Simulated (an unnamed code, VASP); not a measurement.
BiB: VASP beside the unnamed code

```
B Bi
1.0
     3.63712    0.00000    0.00000
    -1.81856    3.14984    0.00000
     0.00000    0.00000    6.46060
B Bi
2 2
Direct
  0.33333 0.66667 0.00515
  0.66667 0.33333 0.50515
  0.33333 0.66667 0.36985
  0.66667 0.33333 0.86985
```

Change from the starting cell: epitaxial_xy strain -5.9%.

Alike in both runs: task single point; functional r2SCAN; k mesh 12 × 12 × 4; no spin polarisation.

|  | VASP | unnamed code |
| --- | --- | --- |
| version | VASP 6.6.1 | unnamed code |
| potentials or method | VASP PAW PBE potentials, release 64 (B, Bi_d) | plane waves, PAW |
| plane-wave cutoff (eV) | 520 | 500 |
| occupations | gaussian, width 0.01 eV | fixed |
| valence electrons in the cell | 36 | 36 |

VASP gave:

* gap on the k mesh at the Fermi level (eV): 0.29
* pressure (GPa): 11.2
* traceless stress, the component that is largest in VASP (GPa): -11.34
* rms of the force components (eV/Å): 0.004

Question: Which values does the unnamed code return?

Answer: gap on the k mesh at the Fermi level (eV): 0.29; pressure (GPa): 11.3; traceless stress, the component that is largest in VASP (GPa): -11.32; rms of the force components (eV/Å): 0.000.

VASP's potentials were made for PBE, not for r2SCAN. Atom by atom the forces differ by 0.004 eV/Å (rms over components).

Spin-orbit coupling is off throughout.
